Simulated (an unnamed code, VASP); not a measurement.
# Be: VASP beside the unnamed code

```xyz
1
Lattice="-1.2503 1.2503 1.2503 1.2503 -1.2503 1.2503 1.2503 1.2503 -1.2503" Properties=species:S:1:pos:R:3 pbc="T T T"
Be    0.0000    0.0000    0.0000
```

Alike in both runs: task relaxation of cell and atoms; functional PBE; k mesh 30 × 30 × 30; occupations gaussian, width 0.1 eV; no spin polarisation.

|  | VASP | unnamed code |
| --- | --- | --- |
| version | VASP 6.6.1 | unnamed code |
| potentials or method | VASP PAW PBE potentials, release 64 (Be) | scalar-relativistic, plane waves, PAW |
| plane-wave cutoff (eV) | 600 | 420 |
| valence electrons in the cell | 2 | 2 |

```csv
,VASP,unnamed code,unnamed code less VASP
"gap on the k mesh at the Fermi level, each at its own relaxed structure (eV)",none,none,-
relaxed volume (Å³/atom),7.82,7.82,-0.002
relaxed length of the cell vector where the two differ most in proportion (Å),2.166,2.165,-0.0002
```

A gap of «none» marks a metal or a gap that the smearing closes.

Noted on VASP's run: the relaxation stopped at its first step, so nothing moved.

Cost of the runs:

- unnamed code: 25 s of wall time on 1 thread of an Intel Xeon at 2.5 GHz (Skylake/Cascade Lake), started by `dft run input.yaml --threads 1 --pin off --max-ram 2560MiB --backend cpu --events-out ev --progress --plain --runs-dir out`.

Each run was timed once on a shared host, so it is rough. The unnamed code's time covers its whole relaxation, of 3 steps. The unnamed code was a development build.
